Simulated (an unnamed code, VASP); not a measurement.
**Pt: VASP beside the unnamed code**

```xyz
1
Lattice="0.0000 1.9486 1.9486 1.9486 0.0000 1.9486 1.9486 1.9486 0.0000" Properties=species:S:1:pos:R:3 pbc="T T T"
Pt    0.0000    0.0000    0.0000
```

Alike in both runs: functional LDA; k mesh 26 × 26 × 26; occupations fermi-dirac, width 0.15 eV; no spin polarisation.

The unnamed code relaxed the structure, and its values are those at the end. VASP's run is a single point on that final structure, the one shown.

```csv
,VASP,unnamed code
version,VASP 6.6.1,unnamed code
potentials or method,"VASP PAW LDA potentials, release 64 (Pt), cutoff 520 eV","scalar-relativistic, plane waves, PAW"
valence electrons in the cell,10,18
```

```csv
,VASP,unnamed code,unnamed code less VASP
gap on the k mesh at the Fermi level (eV),none,none,-
pressure (GPa),0.8,0.0,-0.78
```

LDA's correlation is that of Perdew and Zunger in VASP and of Perdew and Wang (1992) in the unnamed code. A gap of «none» marks a metal or a gap that the smearing closes. VASP's potentials hold 10 valence electrons a cell and the unnamed code's 18, so a difference there can come from the potentials and not from the codes.

Spin-orbit coupling is off throughout.

How long it took:

- unnamed code: 7.5 s of wall time on 4 threads of an Intel Xeon Platinum 8259CL (Skylake/Cascade Lake), started by `dft run input.yaml --threads 4 --pin off --max-ram 10240MiB --backend cpu --events-out ev --progress --plain --runs-dir out`.

Each time is that of a single run on a shared host, so it is rough. The unnamed code's time covers its whole relaxation, of 4 steps. The unnamed code was a development build. These times show the scale of the cost.
